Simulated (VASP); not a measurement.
# B (Im-3m) in VASP: relaxation of cell and atoms with PBEsol

Aim: the relaxation of cell and atoms of B with PBEsol.

All numbers are computed with VASP 6.6.1; they aren't measurements. Logs are shortened: lines on timing, memory, paths and dates and some standing lists are left out, and cuts for length are marked.

### Step 1. The cell of the first run

Symmetry: Im-3m, No. 229, cubic system. The conventional cell has a = 1.935 Å, b = 1.935 Å, c = 1.935 Å, α = 90.00°, β = 90.00°, γ = 90.00°. Within 2.2 Å of B (site symmetry m-3m) lie 14 B at 1.68 to 1.93 Å.

This isn't the form of B at room conditions, which is rhombohedral.

### Step 2. Relaxation of cell and atoms, PBEsol, target pressure 320 GPa, at which the enthalpy is minimised

Input file INCAR:

```
PREC = Accurate
ENCUT = 500
EDIFF = 1E-7
ISMEAR = -1
SIGMA = 0.08
LREAL = False
LASPH = True
NELM = 120
ALGO = Normal
ISIF = 3
LWAVE = False
LCHARG = False
GGA = PS
IBRION = 2
NSW = 32
EDIFFG = -0.005
PSTRESS = 3200.0
GGA_COMPAT = False
NELMIN = 4
```

Input file KPOINTS:

```
Automatic mesh
0
Gamma
  27 27 27
```

Input file POSCAR:

```
B
1.0
   -0.9674264391      0.9674264391      0.9674264391
    0.9674264391     -0.9674264391      0.9674264391
    0.9674264391      0.9674264391     -0.9674264391
B
1
Direct
    0.0000000000      0.0000000000      0.0000000000
```

Potentials or basis: VASP PAW PBE potentials, release 64 (B).

Launch:

```sh
> cat potpaw_PBE.64/B/POTCAR > POTCAR
> mpirun -np 1 vasp_std > vasp.out
```

OUTCAR:

```text
PREC = Accurate
   ENCUT = 500
   EDIFF = 1E-7
   ISMEAR = -1
   LREAL = False
   LASPH = True
   NELM = 120
   ISIF = 3
   GGA = PS
   IBRION = 2
   NSW = 32
   EDIFFG = -0.005
   PSTRESS = 3200.0
   NELMIN = 4

 ion  position               nearest neighbor table
   1  0.000  0.000  0.000-

  LATTYP: Found a body centered cubic cell.
 ALAT       =     1.9348528782

  Lattice vectors:

 A1 = (  -0.9674264391,   0.9674264391,   0.9674264391)
 A2 = (   0.9674264391,  -0.9674264391,   0.9674264391)
 A3 = (   0.9674264391,   0.9674264391,  -0.9674264391)

Analysis of symmetry for initial positions (statically):
=====================================================================
 Subroutine PRICEL returns:
 Original cell was already a primitive cell.

 Routine SETGRP: Setting up the symmetry group for a
 body centered cubic supercell.

 Subroutine GETGRP returns: Found 48 space group operations
 (whereof 48 operations were pure point group operations)
 out of a pool of 48 trial point group operations.

The static configuration has the point symmetry O_h .

Analysis of symmetry for dynamics (positions and initial velocities):
=====================================================================
 Subroutine PRICEL returns:
 Original cell was already a primitive cell.

 Routine SETGRP: Setting up the symmetry group for a
 body centered cubic supercell.

 Subroutine GETGRP returns: Found 48 space group operations
 (whereof 48 operations were pure point group operations)
 out of a pool of 48 trial point group operations.

The dynamic configuration has the point symmetry O_h .

 Subroutine INISYM returns: Found 48 space group operations
 (whereof 48 operations are pure point group operations),
 and found     1 'primitive' translations

----------------------------------------------------------------------------------------

                                     Primitive cell

  volume of cell :       3.6217

  direct lattice vectors                    reciprocal lattice vectors
    -0.967426439  0.967426439  0.967426439     0.000000000  0.516835162  0.516835162
     0.967426439 -0.967426439  0.967426439     0.516835162  0.000000000  0.516835162
     0.967426439  0.967426439 -0.967426439     0.516835162  0.516835162  0.000000000

  length of vectors
     1.675631745  1.675631745  1.675631745     0.730915295  0.730915295  0.730915295

  position of ions in fractional coordinates (direct lattice)
     0.000000000  0.000000000  0.000000000

  ion indices of the primitive-cell ions
   primitive index   ion index
                 1           1

----------------------------------------------------------------------------------------

 KPOINTS: Automatic mesh

Automatic generation of k-mesh.
 Grid dimensions read from file:
 generate k-points for:   27   27   27

 Generating k-lattice:

  Cartesian coordinates                     Fractional coordinates (reciprocal lattice)
     0.000000000  0.019142043  0.019142043     0.037037037  0.000000000  0.000000000
     0.019142043  0.000000000  0.019142043     0.000000000  0.037037037  0.000000000
     0.019142043  0.019142043  0.000000000     0.000000000  0.000000000  0.037037037

  Length of vectors
     0.027070937  0.027070937  0.027070937

  Shift w.r.t. Gamma in fractional coordinates (k-lattice)
     0.000000000  0.000000000  0.000000000

 Subroutine IBZKPT returns following result:
 ===========================================

 Found    560 irreducible k-points:

 Following reciprocal coordinates:
            Coordinates               Weight
  0.000000  0.000000  0.000000      1.000000
  0.037037  0.000000  0.000000     12.000000
  0.074074  0.000000  0.000000     12.000000
  0.111111  0.000000  0.000000     12.000000
  0.148148  0.000000  0.000000     12.000000
  0.185185  0.000000  0.000000     12.000000
[... 16 lines left out ...]
  0.333333  0.037037 -0.000000     48.000000
  0.370370  0.037037  0.000000     48.000000
 [... further k-points ...]
   k-points           NKPTS =    560   k-points in BZ     NKDIM =    560   number of bands    NBANDS=      5
   number of dos      NEDOS =    301   number of ions     NIONS =      1
   total plane-waves  NPLWV =   1728
   dimension x,y,z NGX =    12 NGY =   12 NGZ =   12
   dimension x,y,z NGXF=    24 NGYF=   24 NGZF=   24
   ions per type =               1
   NGX,Y,Z   is equivalent  to a cutoff of  11.91, 11.91, 11.91 a.u.
   NGXF,Y,Z  is equivalent  to a cutoff of  23.81, 23.81, 23.81 a.u.
 SYSTEM =  unknown system
   PREC   = accura    normal or accurate (medium, high low for compatibility)
   ISTART =      0    job   : 0-new  1-cont  2-samecut
   ICHARG =      2    charge: 1-file 2-atom 10-const
   ISPIN  =      1    spin polarized calculation?
   LNONCOLLINEAR =      F non collinear calculations
   LSORBIT =      F    spin-orbit coupling
   LASPH  =      T    aspherical Exc in radial PAW
   ENCUT  =  500.0 eV  36.75 Ry    6.06 a.u.   3.06  3.06  3.06*2*pi/ulx,y,z
   NELM   =    120;   NELMIN=  4; NELMDL= -5     # of ELM steps
   EDIFF  = 0.1E-06   stopping-criterion for ELM
   LREAL  =      F    real-space projection
   EDIFFG = -.5E-02   stopping-criterion for IOM
   NSW    =     32    number of steps for IOM
   IBRION =      2    ionic relax: 0-MD 1-quasi-New 2-CG
   NFREE  =      1    steps in history (QN), initial steepest desc. (CG)
   ISIF   =      3    stress and relaxation
   ISYM   =      2    0-nonsym 1-usesym 2-fastsym
   POTIM  = 0.5000    time-step for ionic-motion
   TEBEG  =    0.0;   TEEND  =   0.0 temperature during run
   PSTRESS= 3200.0 pullay stress
   NELECT =       3.0000    total number of electrons
   NUPDOWN=      -1.0000    fix difference up-down
   EMIN   =  10.00;   EMAX   =-10.00  energy-range for DOS
   EFERMI =   0.00;   METHOD = LEGACY
   ISMEAR =    -1;   SIGMA  =   0.08  broadening in eV -4-tet -1-fermi 0-gaus
   EFERMI_NEDOS =   21; number of points for ismear=-14 and -15
   IALGO  =     38    algorithm
   IMIX   =      4    mixing-type and parameters
     AMIX     =   0.40;   BMIX     =  1.00
     AMIX_MAG =   1.60;   BMIX_MAG =  1.00
  volume/ion in A,a.u.               =       3.62        24.44
  Fermi-wavevector in a.u.,A,eV,Ry     =   1.537484  2.905424 32.162232  2.363857
  Thomas-Fermi vector in A             =   2.643986
   LORBIT       =      0    0 simple, 1 ext, 2 COOP (PROOUT), +10 PAW based schemes
   GGA     = PS    functional components
   LHFCALC =     F    Hartree Fock is set to
   AEXX    =    0.0000 exact exchange contribution
   IVDW    =     0    specifies the selected vdW correction
   LEPSILON=     F    determine dielectric tensor
   LRPA    =     F    only Hartree local field effects (RPA)
 conjugate gradient relaxation of ions
 non-spin polarized calculation
  energy-cutoff  :      500.00
  volume of cell :        3.62
 maximum number of plane-waves:       100
   NGX =  7   NGY =  7   NGZ =  7

--------------------------------------- Ionic step        1  -------------------------------------------

 number of electron       3.0000000 magnetization

 Free energy of the ion-electron system (eV)
  ---------------------------------------------------
  ext. energy  EPLUGINS =         0.00000000
  ---------------------------------------------------
  free energy    TOTEN  =        -3.73960070 eV

  energy without entropy =       -3.73590426  energy(sigma->0) =       -3.73775248

------------------------ aborting loop because EDIFF is reached ----------------------------------------

  FORCE on cell =-STRESS in cart. coord.  units (eV):
  Direction    XX          YY          ZZ          XY          YZ          ZX
  --------------------------------------------------------------------------------------
  -------------------------------------------------------------------------------------
  Total        7.2727055      7.2727055      7.2727055      0.0000000      0.0000000      0.0000000
  in kB     3217.3087038   3217.3087038   3217.3087038      0.0000000      0.0000000      0.0000000
  external PRESSURE =      17.3087038 kB  Pullay stress =    3200.0000000 kB

 VOLUME and BASIS-vectors are now :
 -----------------------------------------------------------------------------
  energy-cutoff  :      500.00
  volume of cell :        3.62
      direct lattice vectors                 reciprocal lattice vectors
    -0.967426439  0.967426439  0.967426439     0.000000000  0.516835162  0.516835162
     0.967426439 -0.967426439  0.967426439     0.516835162  0.000000000  0.516835162
     0.967426439  0.967426439 -0.967426439     0.516835162  0.516835162  0.000000000
[... 44 lines left out ...]
  FREE ENERGIE OF THE ION-ELECTRON SYSTEM (eV)
  ---------------------------------------------------
  free  energy   TOTEN  =        -3.7804334434 eV

  energy  without entropy=       -3.7767275466  energy(sigma->0) =       -3.77858050

  enthalpy is  TOTEN    =         3.4941844488 eV   P V=        7.2746178922

--------------------------------------- Ionic step        3  -------------------------------------------

 number of electron       3.0000000 magnetization

 Free energy of the ion-electron system (eV)
  ---------------------------------------------------
  ext. energy  EPLUGINS =         0.00000000
  ---------------------------------------------------
  free energy    TOTEN  =        -3.75019346 eV

  energy without entropy =       -3.74649441  energy(sigma->0) =       -3.74834394

 E-fermi :  17.4692     XC(G=0): -15.2120

 val. band max:       17.4616340302   @ k =   0.2222   0.2222   0.1852
 cond. band min:      17.4708796724   @ k =   0.3333   0.0741   0.0370
 fundamental gap:      0.0092456423
 Fermi energy:        17.4691927442

 k-point     1 :       0.0000    0.0000    0.0000
  band No.  band energies     occupation
      1      -8.1675      2.00000
      2      42.2150      0.00000
      3      42.2150      0.00000
      4      42.2150      0.00000
      5      63.7679      0.00000

 k-point     2 :       0.0370    0.0000    0.0000
  band No.  band energies     occupation
      1      -8.0898      2.00000
      2      41.8842      0.00000
      3      41.9221      0.00000
      4      42.1366      0.00000
      5      62.6629      0.00000

 k-point     3 :       0.0741    0.0000    0.0000
  band No.  band energies     occupation
      1      -7.8566      2.00000
      2      40.8670      0.00000
      3      41.1216      0.00000
      4      41.9041      0.00000
      5      59.9997      0.00000
[... 153 lines left out ...]
 k-point    23 :       0.3333    0.0370   -0.0000
  band No.  band energies     occupation
      1      -1.2041      2.00000
      2      20.0528      0.00000
      3      32.2975      0.00000
      4      37.0808      0.00000
      5      49.0381      0.00000

 k-point    24 :       0.3704    0.0370    0.0000
  band No.  band energies     occupation
      1       0.1947      2.00000
      2      17.3984      1.41575
      3      31.6556      0.00000
      4      36.6084      0.00000
      5      48.3241      0.00000

 [... further k-points ...]
[... 5 lines left out ...]
  --------------------------------------------------------------------------------------
  -------------------------------------------------------------------------------------
  Total        7.2444265      7.2444265      7.2444265      0.0000000      0.0000000     -0.0000000
  in kB     3200.1248941   3200.1248941   3200.1248941      0.0000000      0.0000000     -0.0000000
  external PRESSURE =       0.1248941 kB  Pullay stress =    3200.0000000 kB

 VOLUME and BASIS-vectors are now :
 -----------------------------------------------------------------------------
  energy-cutoff  :      500.00
  volume of cell :        3.63
      direct lattice vectors                 reciprocal lattice vectors
    -0.967897179  0.967897179  0.967897179     0.000000000  0.516583797  0.516583797
     0.967897179 -0.967897179  0.967897179     0.516583797  0.000000000  0.516583797
     0.967897179  0.967897179 -0.967897179     0.516583797  0.516583797  0.000000000

 POSITION                                       TOTAL-FORCE (eV/Angst)
 -----------------------------------------------------------------------------------
      0.00000      0.00000      0.00000        -0.000000      0.000000      0.000000
 -----------------------------------------------------------------------------------
    total drift:                               -0.000000      0.000000      0.000000

  FREE ENERGIE OF THE ION-ELECTRON SYSTEM (eV)
  ---------------------------------------------------
  free  energy   TOTEN  =        -3.7501934642 eV

  energy  without entropy=       -3.7464944097  energy(sigma->0) =       -3.74834394

  enthalpy is  TOTEN    =         3.4939502810 eV   P V=        7.2441437452

 reached required accuracy - stopping structural energy minimisation
```

Wall time 7.8 s (1 thread of Intel Xeon 8481C, shared host); peak memory 0.11 GiB.

Results:

```
Free energy                                                : -3.7502 eV
Relaxed volume                                             : 3.63 Å³/atom
Relaxed cell                                               : a = 1.676 Å, b = 1.676 Å, c = 1.676 Å, α = 109.47°, β = 109.47°, γ = 109.47°
Space group after relaxing (to 0.1 Å)                      : Im-3m (No. 229)
Energy change on relaxing (the run minimises the enthalpy) : -10.6 meV/atom
Ionic steps                                                : 3
Pressure after relaxing                                    : 320.0 GPa
Band gap on the k mesh                                     : zero (an odd number of electrons rules out a gap without spin polarisation)
```

Step by step:
| step | energy change (eV) | largest force (eV/Å) | pressure (GPa) | volume (Å³) |
| --- | --- | --- | --- | --- |
| 1 | 0.0000 | 0.0000 | 321.73 | 3.62 |
| 2 | -0.0408 | 0.0000 | 315.11 | 3.64 |
| 3 | -0.0106 | 0.0000 | 320.01 | 3.63 |

Final structure:
```yaml
crystal:
  lattice:
    - [-0.96790, 0.96790, 0.96790]
    - [0.96790, -0.96790, 0.96790]
    - [0.96790, 0.96790, -0.96790]
  atoms:
    - { symbol: B, position: [0.00000, 0.00000, 0.00000] }
```

Caveat: the cell is relaxed towards a set pressure, so the run minimises the enthalpy, not the energy; the PAW data sets were made with another functional, which shifts forces and pressure a little; an odd number of electrons without spin polarisation forces a metal; a magnetic or distorted state may lie lower.
